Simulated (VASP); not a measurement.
LiSb3: single point with PBE

Crystal: LiSb3.

```
Li Sb
1.0
     0.00000    3.72734    3.72734
     3.72734    0.00000    3.72734
     3.72734    3.72734    0.00000
Li Sb
1 3
Cartesian
  0.0000 0.0000 0.0000
  3.7273 3.7273 3.7273
  1.8637 1.8637 1.8637
  5.5910 5.5910 5.5910
```

* Program: VASP 6.6.1
* Task: single point
* Functional: PBE
* Potentials or basis: VASP PAW PBE potentials, release 64 (Li_sv, Sb)
* Cutoff: 750 eV
* k mesh: 4 × 4 × 4
* Occupations: fermi-dirac, width 0.01 eV
* Spin: no spin polarisation
* Dipole correction: no
* Further INCAR settings: ALGO = Normal; EDIFF = 1e-06; NBANDS = 17

```json
{"Pressure": "-0.5 GPa", "Band gap on the k mesh": "zero (bands 9 and 10 overlap by 3.51 eV)"}
```

Levels at points of the mesh, in eV from the Fermi level:
```tsv
k point	band 6	band 7	band 8	band 9	band 10	band 11	band 12	band 13
(0.00, 0.00, 0.00)	-2.11	-2.11	-1.99	-1.99	-1.99	0.86	0.86	0.86
(0.50, 0.00, 0.00)	-3.15	-2.19	-1.64	-1.64	0.82	2.55	2.55	2.84
(0.50, 0.50, 0.00)	-4.50	-2.48	1.07	1.52	1.52	2.50	2.82	2.82
```

It took 21 s on 1 thread of Intel(R) Xeon(R) Processor (Emerald Rapids), with other jobs on the host, peak memory 0.32 GiB.

Caveat: the k points lie up to 0.36 Å⁻¹ apart, too coarse for converged energies and pressures of a metal; spin-orbit coupling is left out, which moves the levels of the heavy elements.
